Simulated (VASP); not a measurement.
# CF4 in VASP: relaxation of the atoms with PBE+D3(BJ)

Aim: the relaxation of the atoms of CF4 with PBE+D3(BJ).

Program: VASP 6.6.1. These are calculated values, not measurements. Logs are shortened: lines on timing, memory, paths and dates and some standing lists are left out, and cuts for length are marked.

### Step 1. The cell of the first run

The cell holds a disordered packing, 40 atoms: a = 8.996 Å, b = 8.996 Å, c = 8.996 Å, α = 90.00°, β = 90.00°, γ = 90.00°.

### Step 2. Relaxation of the atoms, PBE+D3(BJ)

INCAR reads:

```
SYSTEM = CF4
PREC     = Accurate       ! precision mode
ENCUT    = 520            ! plane-wave cutoff, eV
EDIFF    = 1E-7           ! SCF threshold, eV
ISMEAR   = -1             ! smearing method
SIGMA    = 0.05           ! smearing width, eV
LREAL    = Auto         
LASPH    = .TRUE.         ! aspherical terms in the spheres
NELM     = 60             ! most SCF steps
ALGO     = Normal         ! electronic algorithm
ISIF     = 2              ! what is computed and relaxed
LWAVE    = .FALSE.        ! write WAVECAR
LCHARG   = .FALSE.        ! write CHGCAR
GGA      = PE             ! functional
IVDW     = 12             ! dispersion correction
IBRION   = 2              ! ionic algorithm
NSW      = 35             ! ionic steps
EDIFFG   = -0.3           ! ionic threshold
```

KPOINTS reads:

```
Automatic mesh
0
G
  1 1 1
  0 0 0
```

POSCAR reads:

```
CF4
1.0
    8.9958830000      0.0000000000      0.0000000000
    0.0000000000      8.9958830000      0.0000000000
    0.0000000000      0.0000000000      8.9958830000
C F
8 32
Direct
    0.1864786000      0.6039980000      0.2768130000
    0.0178134000      0.4715667000      0.7087474000
    0.6189483000      0.9126047000      0.6811708000
    0.8353154000      0.7300662000      0.0580148000
    0.3888192000      0.0981039000      0.1082162000
    0.8110916000      0.3615708000      0.1343280000
    0.1630696000      0.9618029000      0.6068390000
    0.5285311000      0.3890818000      0.6472265000
    0.0967691000      0.5188202000      0.1960035000
    0.2993157000      0.5229139000      0.3270763000
    0.2384111000      0.7141435000      0.1931217000
    0.1114187000      0.6601145000      0.3910503000
    0.1276430000      0.4359761000      0.8009645000
   -0.1119851000      0.4448091000      0.7740895000
    0.0269660000      0.6149564000      0.6742675000
    0.0286299000      0.3905253000      0.5856680000
    0.7643379000      0.9248073000      0.7045417000
    0.5592942000      0.8268327000      0.7856590000
    0.5568588000      1.0465980000      0.6860637000
    0.5953022000      0.8521809000      0.5484190000
    0.8315910000      0.8741765000      0.0255864000
    0.7713734000      0.7074528000      0.1892904000
    0.7625674000      0.6542992000     -0.0459097000
    0.9757299000      0.6843365000      0.0630922000
    0.4625271000      0.2251039000      0.1246895000
    0.3156385000      0.0999201000     -0.0201369000
    0.4842703000     -0.0146873000      0.1088996000
    0.2928411000      0.0820789000      0.2194125000
    0.8922433000      0.3532588000      0.2575292000
    0.7521163000      0.2292632000      0.1051761000
    0.7030462000      0.4606002000      0.1531058000
    0.8969606000      0.4031611000      0.0215007000
    0.0725410000      1.0780184000      0.5953592000
    0.1931060000      0.9092623000      0.4720409000
    0.2886668000      1.0035087000      0.6725595000
    0.0979644000      0.8564224000      0.6873963000
    0.6042479000      0.4807834000      0.7349250000
    0.4359901000      0.3079366000      0.7289874000
    0.4512911000      0.4676533000      0.5487698000
    0.6225954000      0.2999540000      0.5762239000
```

Potentials or basis: VASP PAW PBE potentials, release 64 (C, F).

Run with:

```console
$ cat potpaw_PBE.64/C/POTCAR potpaw_PBE.64/F/POTCAR > POTCAR
$ mpirun -np 1 vasp_gam > vasp.out
```

OUTCAR:

```text
SYSTEM = CF4
   PREC = Accurate
   ENCUT = 520
   EDIFF = 1E-7
   ISMEAR = -1
   LREAL = Auto
   LASPH = .TRUE.
   NELM = 60
   ISIF = 2
   GGA = PE
   IVDW = 12
   IBRION = 2
   NSW = 35
   EDIFFG = -0.3
 IVDW          = 12

 ion  position               nearest neighbor table
   1  0.186  0.604  0.277-  12 1.33   9 1.33  10 1.33  11 1.33
   2  0.018  0.472  0.709-  14 1.33  13 1.33  15 1.33  16 1.33
   3  0.619  0.913  0.681-  20 1.33  18 1.33  17 1.33  19 1.33
   4  0.835  0.730  0.058-  23 1.33  24 1.33  22 1.33  21 1.33
   5  0.389  0.098  0.108-  28 1.33  25 1.33  26 1.33  27 1.33
   6  0.811  0.362  0.134-  30 1.33  29 1.33  31 1.33  32 1.33
   7  0.163  0.962  0.607-  35 1.33  36 1.33  34 1.33  33 1.33
   8  0.529  0.389  0.647-  39 1.33  38 1.33  40 1.33  37 1.33
   9  0.097  0.519  0.196-   1 1.33
  10  0.299  0.523  0.327-   1 1.33
  11  0.238  0.714  0.193-   1 1.33
  12  0.111  0.660  0.391-   1 1.33
  13  0.128  0.436  0.801-   2 1.33
  14  0.888  0.445  0.774-   2 1.33
[... 24 lines left out ...]
  39  0.451  0.468  0.549-   8 1.33
  40  0.623  0.300  0.576-   8 1.33

  LATTYP: Found a simple cubic cell.
 ALAT       =     8.9958830000

  Lattice vectors:

 A1 = (   8.9958830000,   0.0000000000,   0.0000000000)
 A2 = (   0.0000000000,   8.9958830000,   0.0000000000)
 A3 = (   0.0000000000,   0.0000000000,   8.9958830000)

Analysis of symmetry for initial positions (statically):
=====================================================================
 Subroutine PRICEL returns:
 Original cell was already a primitive cell.

 Routine SETGRP: Setting up the symmetry group for a
 simple cubic supercell.

 Subroutine GETGRP returns: Found  1 space group operations
 (whereof  1 operations were pure point group operations)
 out of a pool of 48 trial point group operations.

The static configuration has the point symmetry C_1 .

Analysis of symmetry for dynamics (positions and initial velocities):
=====================================================================
 Subroutine PRICEL returns:
 Original cell was already a primitive cell.

 Routine SETGRP: Setting up the symmetry group for a
 simple cubic supercell.

 Subroutine GETGRP returns: Found  1 space group operations
 (whereof  1 operations were pure point group operations)
 out of a pool of 48 trial point group operations.

The dynamic configuration has the point symmetry C_1 .

 Subroutine INISYM returns: Found  1 space group operations
 (whereof  1 operations are pure point group operations),
 and found     1 'primitive' translations

----------------------------------------------------------------------------------------

                                     Primitive cell

  volume of cell :     728.0000

  direct lattice vectors                    reciprocal lattice vectors
     8.995883000  0.000000000  0.000000000     0.111161962  0.000000000  0.000000000
     0.000000000  8.995883000  0.000000000     0.000000000  0.111161962  0.000000000
     0.000000000  0.000000000  8.995883000     0.000000000  0.000000000  0.111161962

  length of vectors
     8.995883000  8.995883000  8.995883000     0.111161962  0.111161962  0.111161962

  position of ions in fractional coordinates (direct lattice)
     0.186478600  0.603998000  0.276813000
     0.017813400  0.471566700  0.708747400
     0.618948300  0.912604700  0.681170800
     0.835315400  0.730066200  0.058014800
     0.388819200  0.098103900  0.108216200
     0.811091600  0.361570800  0.134328000
[... 32 lines left out ...]
     0.451291100  0.467653300  0.548769800
     0.622595400  0.299954000  0.576223900

  ion indices of the primitive-cell ions
   primitive index   ion index
                 1           1
                 2           2
                 3           3
                 4           4
                 5           5
                 6           6
[... 32 lines left out ...]
                39          39
                40          40

----------------------------------------------------------------------------------------

 KPOINTS: Automatic mesh

Automatic generation of k-mesh.
 Grid dimensions read from file:
 generate k-points for:    1    1    1

 Generating k-lattice:

  Cartesian coordinates                     Fractional coordinates (reciprocal lattice)
     0.111161962  0.000000000  0.000000000     1.000000000  0.000000000  0.000000000
     0.000000000  0.111161962  0.000000000     0.000000000  1.000000000  0.000000000
     0.000000000  0.000000000  0.111161962     0.000000000  0.000000000  1.000000000

  Length of vectors
     0.111161962  0.111161962  0.111161962

  Shift w.r.t. Gamma in fractional coordinates (k-lattice)
     0.000000000  0.000000000  0.000000000

 Subroutine IBZKPT returns following result:
 ===========================================

 Found      1 irreducible k-points:

 Following reciprocal coordinates:
            Coordinates               Weight
  0.000000  0.000000  0.000000      1.000000
   k-points           NKPTS =      1   k-points in BZ     NKDIM =      1   number of bands    NBANDS=    153
   number of dos      NEDOS =    301   number of ions     NIONS =     40
   total plane-waves  NPLWV = 343000
   dimension x,y,z NGX =    70 NGY =   70 NGZ =   70
   dimension x,y,z NGXF=   140 NGYF=  140 NGZF=  140
   ions per type =               8  32
   NGX,Y,Z   is equivalent  to a cutoff of  12.94, 12.94, 12.94 a.u.
   NGXF,Y,Z  is equivalent  to a cutoff of  25.87, 25.87, 25.87 a.u.
 SYSTEM =  CF4
   PREC   = accura    normal or accurate (medium, high low for compatibility)
   ISTART =      0    job   : 0-new  1-cont  2-samecut
   ICHARG =      2    charge: 1-file 2-atom 10-const
   ISPIN  =      1    spin polarized calculation?
   LNONCOLLINEAR =      F non collinear calculations
   LSORBIT =      F    spin-orbit coupling
   LASPH  =      T    aspherical Exc in radial PAW
   ENCUT  =  520.0 eV  38.22 Ry    6.18 a.u.  16.73 16.73 16.73*2*pi/ulx,y,z
   NELM   =     60;   NELMIN=  2; NELMDL= -5     # of ELM steps
   EDIFF  = 0.1E-06   stopping-criterion for ELM
   LREAL  =      T    real-space projection
   EDIFFG = -.3E+00   stopping-criterion for IOM
   NSW    =     35    number of steps for IOM
   IBRION =      2    ionic relax: 0-MD 1-quasi-New 2-CG
   NFREE  =      1    steps in history (QN), initial steepest desc. (CG)
   ISIF   =      2    stress and relaxation
   ISYM   =      2    0-nonsym 1-usesym 2-fastsym
   POTIM  = 0.5000    time-step for ionic-motion
   TEBEG  =    0.0;   TEEND  =   0.0 temperature during run
   PSTRESS=    0.0 pullay stress
   NELECT =     256.0000    total number of electrons
   NUPDOWN=      -1.0000    fix difference up-down
   EMIN   =  10.00;   EMAX   =-10.00  energy-range for DOS
   EFERMI =   0.00;   METHOD = LEGACY
   ISMEAR =    -1;   SIGMA  =   0.05  broadening in eV -4-tet -1-fermi 0-gaus
   EFERMI_NEDOS =   21; number of points for ismear=-14 and -15
   IALGO  =     38    algorithm
   IMIX   =      4    mixing-type and parameters
     AMIX     =   0.40;   BMIX     =  1.00
     AMIX_MAG =   1.60;   BMIX_MAG =  1.00
  volume/ion in A,a.u.               =      18.20       122.82
  Fermi-wavevector in a.u.,A,eV,Ry     =   1.155521  2.183617 18.166878  1.335228
  Thomas-Fermi vector in A             =   2.292148
   LORBIT       =      0    0 simple, 1 ext, 2 COOP (PROOUT), +10 PAW based schemes
   GGA     = PE    functional components
   LHFCALC =     F    Hartree Fock is set to
   AEXX    =    0.0000 exact exchange contribution
   IVDW    =    12    specifies the selected vdW correction
   LEPSILON=     F    determine dielectric tensor
   LRPA    =     F    only Hartree local field effects (RPA)
 conjugate gradient relaxation of ions
 non-spin polarized calculation
  energy-cutoff  :      520.00
  volume of cell :      728.00
 maximum number of plane-waves:      9775
 NGX is ok and might be reduce to    70
   NGX = 33   NGY = 33   NGZ = 33

--------------------------------------- Ionic step        1  -------------------------------------------

 number of electron     255.9999989 magnetization

 Free energy of the ion-electron system (eV)
  ---------------------------------------------------
  ext. energy  EPLUGINS =         0.00000000
  ---------------------------------------------------
  free energy    TOTEN  =      -203.07324119 eV

  energy without entropy =     -203.07324119  energy(sigma->0) =     -203.07324119

------------------------ aborting loop because EDIFF is reached ----------------------------------------

 Edisp (eV)   -1.18491

 E8    (eV) :    -0.2714

  FORCE on cell =-STRESS in cart. coord.  units (eV):
  Direction    XX          YY          ZZ          XY          YZ          ZX
  --------------------------------------------------------------------------------------
  -------------------------------------------------------------------------------------
  Total      14.88635    18.74900    14.75343     0.75014    -1.61461     1.49949
  in kB      32.76179    41.26266    32.46923     1.65090    -3.55342     3.30006
  external pressure =       35.50 kB  Pullay stress =        0.00 kB
[... 211 lines left out ...]
  FREE ENERGIE OF THE ION-ELECTRON SYSTEM (eV)
  ---------------------------------------------------
  free  energy   TOTEN  =      -204.4902515828 eV

  energy  without entropy=     -204.4902515828  energy(sigma->0) =     -204.49025158

[... ionic steps 4 to 12 ...]

--------------------------------------- Ionic step       13  -------------------------------------------

 number of electron     256.0000057 magnetization

------------------------ aborting loop because EDIFF is reached ----------------------------------------

 Edisp (eV)   -1.16423

 E8    (eV) :    -0.2645
[... 145 lines left out ...]
  energy  without entropy=     -205.4619776680  energy(sigma->0) =     -205.46197767

--------------------------------------- Ionic step       15  -------------------------------------------

 number of electron     256.0000043 magnetization

 Free energy of the ion-electron system (eV)
  ---------------------------------------------------
  ext. energy  EPLUGINS =         0.00000000
  ---------------------------------------------------
  free energy    TOTEN  =      -204.31900110 eV

  energy without entropy =     -204.31900110  energy(sigma->0) =     -204.31900110

 E-fermi :  -4.9123     XC(G=0):  -6.6066

 val. band max:       -6.2950082225   @ k =   0.0000   0.0000   0.0000
 cond. band min:       2.4172050644   @ k =   0.0000   0.0000   0.0000
 fundamental gap:      8.7122132869
 Fermi energy:        -4.9122750214

 k-point     1 :       0.0000    0.0000    0.0000
  band No.  band energies     occupation
      1     -30.7565      2.00000
      2     -30.7205      2.00000
      3     -30.7196      2.00000
      4     -30.7074      2.00000
      5     -30.6992      2.00000
      6     -30.6760      2.00000
[... 132 lines left out ...]
    139       5.7530      0.00000
    140       5.7698      0.00000
 [bands above 140 left out]

------------------------ aborting loop because EDIFF is reached ----------------------------------------

 Edisp (eV)   -1.16141

 E8    (eV) :    -0.2635

  FORCE on cell =-STRESS in cart. coord.  units (eV):
  Direction    XX          YY          ZZ          XY          YZ          ZX
  --------------------------------------------------------------------------------------
  -------------------------------------------------------------------------------------
  Total       2.91192     3.00437     1.36543     0.03785    -0.83131     1.94722
  in kB       6.40853     6.61199     3.00503     0.08330    -1.82953     4.28542
  external pressure =        5.34 kB  Pullay stress =        0.00 kB
[... 55 lines left out ...]
  FREE ENERGIE OF THE ION-ELECTRON SYSTEM (eV)
  ---------------------------------------------------
  free  energy   TOTEN  =      -205.4804087412 eV

  energy  without entropy=     -205.4804087412  energy(sigma->0) =     -205.48040874

 reached required accuracy - stopping structural energy minimisation
```

Run time: 29 min. Hardware: 1 thread of AMD EPYC 7R13 (Zen 3), shared host; peak memory 0.71 GiB.

What came out:

```yaml
Free_energy: -205.4804 eV
Energy_gained_by_relaxing: 30.6 meV/atom
Ionic_steps: 15
Pressure_after_relaxing: 0.5 GPa
Largest_force_after_relaxing: 0.255 eV/Å
Band_gap_on_the_k_mesh: 8.71 eV
Dispersion_energy_per_atom: -0.029 eV
```

Forces on the atoms (eV/Å):
```
C    0.028 -0.045 -0.090
C   -0.009  0.017  0.000
C    0.032  0.029 -0.092
C    0.070 -0.062  0.045
C   -0.054  0.051  0.021
C    0.143  0.016  0.036
C   -0.023 -0.042  0.065
C    0.088 -0.003  0.023
F    0.035 -0.027 -0.106
F    0.008  0.010 -0.163
F   -0.116  0.080  0.055
F    0.053  0.114 -0.222
F    0.088  0.022 -0.095
F    0.010 -0.090 -0.084
F   -0.036 -0.091  0.162
F    0.023  0.000  0.061
F    0.009 -0.097 -0.029
F   -0.106 -0.039 -0.023
F    0.116 -0.004 -0.002
F   -0.026 -0.005 -0.039
F   -0.058  0.042  0.097
F   -0.009  0.098  0.004
F    0.071 -0.085  0.069
F    0.032 -0.003 -0.067
F   -0.064  0.024  0.008
F   -0.046 -0.026 -0.039
F    0.029 -0.049  0.006
F   -0.031 -0.018  0.024
F   -0.003  0.040 -0.080
F   -0.083 -0.007 -0.001
F   -0.088 -0.056  0.057
F    0.016 -0.075  0.107
F   -0.051 -0.042 -0.069
F    0.000  0.071  0.042
F   -0.068  0.005 -0.062
F    0.033  0.100  0.051
F    0.004 -0.021  0.130
F   -0.016 -0.003  0.088
F   -0.013  0.058  0.086
F    0.011  0.110  0.027
```

The path:
```csv
step,energy change (eV),largest force (eV/Å),pressure (GPa)
1,0.0000,1.0584,3.55
2,-0.0382,1.2246,-1.19
3,-0.2321,0.7355,1.01
4,-0.4159,0.5416,0.94
5,-0.4758,1.2368,0.90
6,-0.5733,0.8176,1.02
7,-0.6809,1.0153,1.37
8,-0.7907,0.7813,1.20
9,-0.9786,0.4243,0.68
10,-0.9966,0.5710,0.47
11,-1.0725,0.5360,0.54
12,-1.0905,0.7797,0.60
13,-1.1617,0.5023,0.69
14,-1.2038,0.3081,0.82
15,-1.2223,0.2552,0.53
```

Final structure:
```cif
data_structure
_symmetry_space_group_name_H-M 'P 1'
_symmetry_Int_Tables_number 1
_cell_length_a 8.9959
_cell_length_b 8.9959
_cell_length_c 8.9959
_cell_angle_alpha 90.000
_cell_angle_beta 90.000
_cell_angle_gamma 90.000
_cell_volume 728.00
loop_
_atom_site_label
_atom_site_type_symbol
_atom_site_fract_x
_atom_site_fract_y
_atom_site_fract_z
_atom_site_occupancy
C1 C 0.20188 0.59528 0.27546 1
C2 C 0.01924 0.46005 0.69652 1
C3 C 0.62503 0.90661 0.68119 1
C4 C 0.82771 0.76302 0.04914 1
C5 C 0.38389 0.09842 0.10885 1
C6 C 0.80258 0.33190 0.15069 1
C7 C 0.16068 0.97809 0.60894 1
C8 C 0.52821 0.39527 0.65073 1
F1 F 0.13426 0.49246 0.19125 1
F2 F 0.32315 0.53553 0.33713 1
F3 F 0.24339 0.71108 0.19028 1
F4 F 0.10787 0.63999 0.38273 1
F5 F 0.12107 0.42534 0.80050 1
F6 F 0.88390 0.42433 0.74761 1
F7 F 0.02403 0.60630 0.66764 1
F8 F 0.04722 0.38485 0.57047 1
F9 F 0.77294 0.90850 0.70291 1
F10 F 0.55874 0.82242 0.78463 1
F11 F 0.57288 0.04567 0.69073 1
F12 F 0.59602 0.85072 0.54542 1
F13 F 0.81567 0.90765 0.01485 1
F14 F 0.78357 0.74003 0.19029 1
F15 F 0.74305 0.68213 0.95701 1
F16 F 0.97064 0.72152 0.03513 1
F17 F 0.45238 0.23002 0.12566 1
F18 F 0.31040 0.09718 0.97905 1
F19 F 0.48518 0.98865 0.11008 1
F20 F 0.28735 0.07851 0.22108 1
F21 F 0.86724 0.32428 0.28560 1
F22 F 0.76220 0.19462 0.10851 1
F23 F 0.68381 0.42188 0.15798 1
F24 F 0.89856 0.38699 0.05030 1
F25 F 0.06804 0.09373 0.59174 1
F26 F 0.19489 0.92063 0.47527 1
F27 F 0.28540 0.02413 0.67671 1
F28 F 0.09480 0.87385 0.69281 1
F29 F 0.59950 0.48774 0.74358 1
F30 F 0.43658 0.30703 0.72861 1
F31 F 0.44909 0.47564 0.55419 1
F32 F 0.62730 0.31193 0.57552 1
```

Caveat: the k points lie up to 0.70 Å⁻¹ apart; the relaxation stopped at a loose force limit of 0.3 eV/Å, so its end isn't a converged minimum.
